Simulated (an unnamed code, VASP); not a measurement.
Two plane-wave programs on Ta

```
Ta
1.0
    -1.52000    1.64023    1.47621
     1.52000   -1.64023    1.47621
     1.52000    1.64023   -1.47621
Ta
1
Cartesian
  0.0000 0.0000 0.0000
```

Change from the starting cell: normal strain along x -0.0733, normal strain along z -0.1000.

Alike in both runs: task single point; functional PBEsol; k mesh 20 × 20 × 20; occupations gaussian, width 0.15 eV; no spin polarisation.

|  | VASP | unnamed code |
| --- | --- | --- |
| version | VASP 6.6.1 | unnamed code |
| potentials or method | VASP PAW PBE potentials, release 64 (Ta_pv) | scalar-relativistic, plane waves, PAW |
| plane-wave cutoff (eV) | 520 | 420 |
| valence electrons in the cell | 11 | 13 |

```tsv
	VASP	unnamed code	unnamed code less VASP
gap on the k mesh at the Fermi level (eV)	none	none	-
pressure (GPa)	54.8	53.9	-0.96
traceless stress, the component that is largest in VASP (GPa)	-11.40	-11.39	+0.011
```

VASP's potentials were made for PBE, not for PBEsol, and the unnamed code warns of the same on its side. A gap of «none» marks a metal or a gap that the smearing closes. Both programs put the cell under a high pressure, so it lies far from rest at this level. The functional is the same, so the differences come from potentials, cutoffs and numerics. VASP's potentials hold 11 valence electrons a cell and the unnamed code's 13, so a difference there can come from the potentials and not from the codes.

Neither program's run includes spin-orbit coupling.

How long it took:

|  | VASP | unnamed code |
| --- | --- | --- |
| wall time | not given | 9.6 s |
| run on | 1 core | 1 thread |
| processor | Intel Xeon Platinum 8559C (Emerald Rapids) | Arm Neoverse V2 |
| launch command | `mpirun -np 1 vasp_std > vasp.out` | `dft run input.yaml --threads 1 --pin off --max-ram 2048MiB --backend cpu --events-out ev --progress --plain --runs-dir out` |

Each time is that of a single run on a host shared with other jobs, which can slow it. A run may also have computed things that aren't shown. The unnamed code was a development build. These times show the scale of the cost.
